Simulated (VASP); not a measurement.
# Ti3Ag (Pm-3m) in VASP: a series of runs

The runs below take Ti3Ag through single point, with LDA.

Program: VASP 6.6.1. These are calculated values, not measurements. Logs are shortened: lines on timing, memory, paths and dates and some standing lists are left out, and cuts for length are marked.

**1. The cell of the first run**

It takes space group Pm-3m (No. 221, cubic). The conventional cell has a = 4.737 Å, b = 4.737 Å, c = 4.737 Å, α = 90.00°, β = 90.00°, γ = 90.00°. Ag (site symmetry m-3m) has 6 Ti at 2.37 Å within 3.1 Å. Ti (site symmetry 4/mmm) has 2 Ag at 2.37 Å within 3.1 Å.

**2. Single point, LDA**

Input file INCAR:

```
  PREC = Accurate
  ENCUT = 500
  EDIFF = 1E-6
  ISMEAR = -1
  SIGMA = 0.1
  LREAL = F
  LASPH = T
  NELM = 120
  ALGO = Normal
  ISIF = 2
  LWAVE = F
  LCHARG = F
  GGA = CA
  NBANDS = 32
  GGA_COMPAT = F
```

Input file KPOINTS:

```
Automatic mesh
0
Gamma
  5 5 5
```

Input file POSCAR:

```
Ti3Ag
1.0
    4.7371532803      0.0000000000      0.0000000000
    0.0000000000      4.7371532803      0.0000000000
    0.0000000000      0.0000000000      4.7371532803
Ag Ti
1 3
Direct
    0.0000000000      0.0000000000      0.0000000000
    0.5000000000      0.0000000000      0.0000000000
    0.0000000000      0.0000000000      0.5000000000
    0.0000000000      0.5000000000      0.0000000000
```

Potentials or basis: VASP PAW LDA potentials, release 64 (Ag, Ti_sv).

Started as:

```console
$ cat potpaw_LDA.64/Ag/POTCAR potpaw_LDA.64/Ti_sv/POTCAR > POTCAR
$ mpirun -np 1 vasp_std > vasp.out
```

OUTCAR:

```text
PREC = Accurate
   ENCUT = 500
   EDIFF = 1E-6
   ISMEAR = -1
   LREAL = F
   LASPH = T
   NELM = 120
   ISIF = 2
   GGA = CA

 ion  position               nearest neighbor table
   1  0.000  0.000  0.000-   2 2.37   3 2.37   4 2.37   3 2.37   4 2.37   2 2.37
   2  0.500  0.000  0.000-   1 2.37   1 2.37
   3  0.000  0.000  0.500-   1 2.37   1 2.37
   4  0.000  0.500  0.000-   1 2.37   1 2.37

  LATTYP: Found a simple cubic cell.
 ALAT       =     4.7371532803

  Lattice vectors:

 A1 = (   4.7371532803,   0.0000000000,   0.0000000000)
 A2 = (   0.0000000000,   4.7371532803,   0.0000000000)
 A3 = (   0.0000000000,   0.0000000000,   4.7371532803)

Analysis of symmetry for initial positions (statically):
=====================================================================
 Subroutine PRICEL returns:
 Original cell was already a primitive cell.

 Routine SETGRP: Setting up the symmetry group for a
 simple cubic supercell.

 Subroutine GETGRP returns: Found 48 space group operations
 (whereof 48 operations were pure point group operations)
 out of a pool of 48 trial point group operations.

The static configuration has the point symmetry O_h .

Analysis of symmetry for dynamics (positions and initial velocities):
=====================================================================
 Subroutine PRICEL returns:
 Original cell was already a primitive cell.

 Routine SETGRP: Setting up the symmetry group for a
 simple cubic supercell.

 Subroutine GETGRP returns: Found 48 space group operations
 (whereof 48 operations were pure point group operations)
 out of a pool of 48 trial point group operations.

The dynamic configuration has the point symmetry O_h .

 Subroutine INISYM returns: Found 48 space group operations
 (whereof 48 operations are pure point group operations),
 and found     1 'primitive' translations

----------------------------------------------------------------------------------------

                                     Primitive cell

  volume of cell :     106.3047

  direct lattice vectors                    reciprocal lattice vectors
     4.737153280  0.000000000  0.000000000     0.211097244  0.000000000  0.000000000
     0.000000000  4.737153280  0.000000000     0.000000000  0.211097244  0.000000000
     0.000000000  0.000000000  4.737153280     0.000000000  0.000000000  0.211097244

  length of vectors
     4.737153280  4.737153280  4.737153280     0.211097244  0.211097244  0.211097244

  position of ions in fractional coordinates (direct lattice)
     0.000000000  0.000000000  0.000000000
     0.500000000  0.000000000  0.000000000
     0.000000000  0.000000000  0.500000000
     0.000000000  0.500000000  0.000000000

  ion indices of the primitive-cell ions
   primitive index   ion index
                 1           1
                 2           2
                 3           3
                 4           4

----------------------------------------------------------------------------------------

 KPOINTS: Automatic mesh

Automatic generation of k-mesh.
 Grid dimensions read from file:
 generate k-points for:    5    5    5

 Generating k-lattice:

  Cartesian coordinates                     Fractional coordinates (reciprocal lattice)
     0.042219449  0.000000000  0.000000000     0.200000000  0.000000000  0.000000000
     0.000000000  0.042219449  0.000000000     0.000000000  0.200000000  0.000000000
     0.000000000  0.000000000  0.042219449     0.000000000  0.000000000  0.200000000

  Length of vectors
     0.042219449  0.042219449  0.042219449

  Shift w.r.t. Gamma in fractional coordinates (k-lattice)
     0.000000000  0.000000000  0.000000000

 Subroutine IBZKPT returns following result:
 ===========================================

 Found     10 irreducible k-points:

 Following reciprocal coordinates:
            Coordinates               Weight
  0.000000  0.000000  0.000000      1.000000
  0.200000  0.000000  0.000000      6.000000
  0.400000  0.000000  0.000000      6.000000
  0.200000  0.200000  0.000000     12.000000
  0.400000  0.200000  0.000000     24.000000
  0.400000  0.400000  0.000000     12.000000
  0.200000  0.200000  0.200000      8.000000
  0.400000  0.200000  0.200000     24.000000
  0.400000  0.400000  0.200000     24.000000
  0.400000  0.400000  0.400000      8.000000
   k-points           NKPTS =     10   k-points in BZ     NKDIM =     10   number of bands    NBANDS=     32
   number of dos      NEDOS =    301   number of ions     NIONS =      4
   total plane-waves  NPLWV =  46656
   dimension x,y,z NGX =    36 NGY =   36 NGZ =   36
   dimension x,y,z NGXF=    72 NGYF=   72 NGZF=   72
   ions per type =               1   3
   NGX,Y,Z   is equivalent  to a cutoff of  12.63, 12.63, 12.63 a.u.
   NGXF,Y,Z  is equivalent  to a cutoff of  25.27, 25.27, 25.27 a.u.
 SYSTEM =  unknown system
   PREC   = accura    normal or accurate (medium, high low for compatibility)
   ISTART =      0    job   : 0-new  1-cont  2-samecut
   ICHARG =      2    charge: 1-file 2-atom 10-const
   ISPIN  =      1    spin polarized calculation?
   LNONCOLLINEAR =      F non collinear calculations
   LSORBIT =      F    spin-orbit coupling
   LASPH  =      T    aspherical Exc in radial PAW
   ENCUT  =  500.0 eV  36.75 Ry    6.06 a.u.   8.64  8.64  8.64*2*pi/ulx,y,z
   NELM   =    120;   NELMIN=  2; NELMDL= -5     # of ELM steps
   EDIFF  = 0.1E-05   stopping-criterion for ELM
   LREAL  =      F    real-space projection
   EDIFFG = 0.1E-04   stopping-criterion for IOM
   NSW    =      0    number of steps for IOM
   IBRION =     -1    ionic relax: 0-MD 1-quasi-New 2-CG
   NFREE  =      0    steps in history (QN), initial steepest desc. (CG)
   ISIF   =      2    stress and relaxation
   ISYM   =      2    0-nonsym 1-usesym 2-fastsym
   POTIM  = 0.5000    time-step for ionic-motion
   TEBEG  =    0.0;   TEEND  =   0.0 temperature during run
   PSTRESS=    0.0 pullay stress
   NELECT =      47.0000    total number of electrons
   NUPDOWN=      -1.0000    fix difference up-down
   EMIN   =  10.00;   EMAX   =-10.00  energy-range for DOS
   EFERMI =   0.00;   METHOD = LEGACY
   ISMEAR =    -1;   SIGMA  =   0.10  broadening in eV -4-tet -1-fermi 0-gaus
   EFERMI_NEDOS =   21; number of points for ismear=-14 and -15
   IALGO  =     38    algorithm
   IMIX   =      4    mixing-type and parameters
     AMIX     =   0.40;   BMIX     =  1.00
     AMIX_MAG =   1.60;   BMIX_MAG =  1.00
  volume/ion in A,a.u.               =      26.58       179.34
  Fermi-wavevector in a.u.,A,eV,Ry     =   1.247163  2.356797 21.162726  1.555416
  Thomas-Fermi vector in A             =   2.381308
   LORBIT       =      0    0 simple, 1 ext, 2 COOP (PROOUT), +10 PAW based schemes
   GGA     = CA    functional components
   LHFCALC =     F    Hartree Fock is set to
   AEXX    =    0.0000 exact exchange contribution
   IVDW    =     0    specifies the selected vdW correction
   LEPSILON=     F    determine dielectric tensor
   LRPA    =     F    only Hartree local field effects (RPA)
 non-spin polarized calculation
  energy-cutoff  :      500.00
  volume of cell :      106.30
 maximum number of plane-waves:      2721
 NGX is ok and might be reduce to    36

 number of electron      46.9999990 magnetization

 Free energy of the ion-electron system (eV)
  ---------------------------------------------------
  ext. energy  EPLUGINS =         0.00000000
  ---------------------------------------------------
  free energy    TOTEN  =       -21.80332075 eV

  energy without entropy =      -21.47744920  energy(sigma->0) =      -21.64038498

 E-fermi :   4.3313     XC(G=0):  -9.5194

 val. band max:        4.3063848948   @ k =   0.4000   0.2000   0.0000
 cond. band min:       4.3449535400   @ k =   0.4000   0.2000   0.2000
 fundamental gap:      0.0385686452
 Fermi energy:         4.3313130598

 k-point     1 :       0.0000    0.0000    0.0000
  band No.  band energies     occupation
      1     -52.4377      2.00000
      2     -52.4171      2.00000
      3     -52.4171      2.00000
      4     -29.1388      2.00000
      5     -29.1388      2.00000
      6     -29.1388      2.00000
[... 24 lines left out ...]
     31       6.1891      0.00000
     32       6.1906      0.00000

 k-point     2 :       0.2000    0.0000    0.0000
  band No.  band energies     occupation
      1     -52.4356      2.00000
      2     -52.4179      2.00000
      3     -52.4171      2.00000
      4     -29.1414      2.00000
      5     -29.1337      2.00000
      6     -29.1337      2.00000
[... 24 lines left out ...]
     31       6.0043      0.00000
     32       6.1887      0.00000

 k-point     3 :       0.4000    0.0000    0.0000
  band No.  band energies     occupation
      1     -52.4317      2.00000
      2     -52.4199      2.00000
      3     -52.4171      2.00000
      4     -29.1470      2.00000
      5     -29.1240      2.00000
      6     -29.1240      2.00000
[... 24 lines left out ...]
     31       5.5474      0.00001
     32       5.5619      0.00001

 k-point     4 :       0.2000    0.2000    0.0000
  band No.  band energies     occupation
      1     -52.4336      2.00000
      2     -52.4182      2.00000
      3     -52.4176      2.00000
      4     -29.1518      2.00000
      5     -29.1284      2.00000
      6     -29.1242      2.00000
[... 24 lines left out ...]
     31       5.8291      0.00000
     32       5.9625      0.00000

 k-point     5 :       0.4000    0.2000    0.0000
  band No.  band energies     occupation
      1     -52.4297      2.00000
      2     -52.4199      2.00000
      3     -52.4177      2.00000
      4     -29.1637      2.00000
      5     -29.1182      2.00000
      6     -29.1147      2.00000
[... 94 lines left out ...]
     31       5.9888      0.00000
     32       5.9889      0.00000

 k-point     8 :       0.4000    0.2000    0.2000
  band No.  band energies     occupation
      1     -52.4280      2.00000
      2     -52.4199      2.00000
      3     -52.4182      2.00000
      4     -29.1783      2.00000
      5     -29.1123      2.00000
      6     -29.1118      2.00000
[... 24 lines left out ...]
     31       5.5387      0.00001
     32       5.7408      0.00000

 k-point     9 :       0.4000    0.4000    0.2000
  band No.  band energies     occupation
      1     -52.4245      2.00000
      2     -52.4200      2.00000
      3     -52.4195      2.00000
      4     -29.2004      2.00000
      5     -29.1054      2.00000
      6     -29.1053      2.00000
[... 24 lines left out ...]
     31       5.6077      0.00001
     32       5.6156      0.00001

 k-point    10 :       0.4000    0.4000    0.4000
  band No.  band energies     occupation
      1     -52.4219      2.00000
      2     -52.4200      2.00000
      3     -52.4200      2.00000
      4     -29.2246      2.00000
      5     -29.1038      2.00000
      6     -29.1038      2.00000
[... 24 lines left out ...]
     31       5.6726      0.00000
     32       5.7142      0.00000

------------------------ aborting loop because EDIFF is reached ----------------------------------------

  FORCE on cell =-STRESS in cart. coord.  units (eV):
  Direction    XX          YY          ZZ          XY          YZ          ZX
  --------------------------------------------------------------------------------------
  -------------------------------------------------------------------------------------
  Total        3.3804457      3.3804457      3.3804457     -0.0000000      0.0000000     -0.0000000
  in kB       50.9485973     50.9485973     50.9485973     -0.0000000      0.0000000     -0.0000000
  external PRESSURE =      50.9485973 kB  Pullay stress =       0.0000000 kB

 VOLUME and BASIS-vectors are now :
 -----------------------------------------------------------------------------
  energy-cutoff  :      500.00
  volume of cell :      106.30
      direct lattice vectors                 reciprocal lattice vectors
     4.737153280  0.000000000  0.000000000     0.211097244  0.000000000  0.000000000
     0.000000000  4.737153280  0.000000000     0.000000000  0.211097244  0.000000000
     0.000000000  0.000000000  4.737153280     0.000000000  0.000000000  0.211097244

 POSITION                                       TOTAL-FORCE (eV/Angst)
 -----------------------------------------------------------------------------------
      0.00000      0.00000      0.00000         0.000000      0.000000      0.000000
      2.36858      0.00000      0.00000         0.000000      0.000000      0.000000
      0.00000      0.00000      2.36858         0.000000      0.000000      0.000000
      0.00000      2.36858      0.00000         0.000000      0.000000      0.000000
 -----------------------------------------------------------------------------------
    total drift:                                0.000000      0.000000     -0.000000

  FREE ENERGIE OF THE ION-ELECTRON SYSTEM (eV)
  ---------------------------------------------------
  free  energy   TOTEN  =       -21.8033207497 eV

  energy  without entropy=      -21.4774492040  energy(sigma->0) =      -21.64038498
```

Wall time 23 s (1 thread of Intel Xeon 8481C, shared host); peak memory 0.18 GiB.

What came out:

* Free energy: -21.8033 eV
* Pressure: 5.1 GPa
* Band gap on the k mesh: zero (an odd number of electrons rules out a gap without spin polarisation)

Caveat: the cell stands under pressure.

(Continued in part 2 of 2.)

The gap in the log of VASP goes by the Fermi energy; the results here count the filled bands.